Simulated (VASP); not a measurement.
A run of VASP 6.6.1 is set up as follows.

Contents of INCAR:

```
PREC = Accurate
ENCUT = 400
EDIFF = 1E-6
ISMEAR = -1
SIGMA = 0.08
LREAL = F
LASPH = T
NELM = 120
ALGO = Normal
ISIF = 2
LWAVE = F
LCHARG = T
LDIPOL = T
IDIPOL = 3
DIPOL = 0.5 0.5 0.500
GGA = PE
LELF = T
LVHAR = T
LVACPOTAV = T
NBANDS = 14
GGA_COMPAT = F
NELMDL = -8
```

KPOINTS

```
Automatic mesh
0
Gamma
  13 9 1
```

POSCAR

```
Al
1.0
    2.8574853682      0.0000000000      0.0000000000
    0.0000000000      4.0410945620      0.0000000000
    0.0000000000      0.0000000000     20.2862000000
Al
4
Direct
    0.2500000000      0.2500000000      0.3959936579
    0.7500000000      0.7500000000      0.4622825559
    0.2500000000      0.2500000000      0.5377174427
    0.7500000000      0.7500000000      0.6040063431
```

Potentials or basis: VASP PAW PBE potentials, release 64 (Al).

Launch:

```bash
$ cat potpaw_PBE.64/Al/POTCAR > POTCAR
$ mpirun -np 1 vasp_std > vasp.out
```

Problem. What does it give for the band gap on the k mesh?

Solution. Zero (bands 6 and 7 overlap by 1.25 eV).

Forces on the atoms (eV/Å):
```
Al   0.000  0.000  0.003
Al   0.000  0.000 -0.001
Al   0.000  0.000  0.001
Al   0.000  0.000 -0.003
```

The PBE single point behind this (4 atoms in its input) took 3 min of wall time on one MPI rank of Intel Xeon 8481C. The host was shared, so the time is rough.
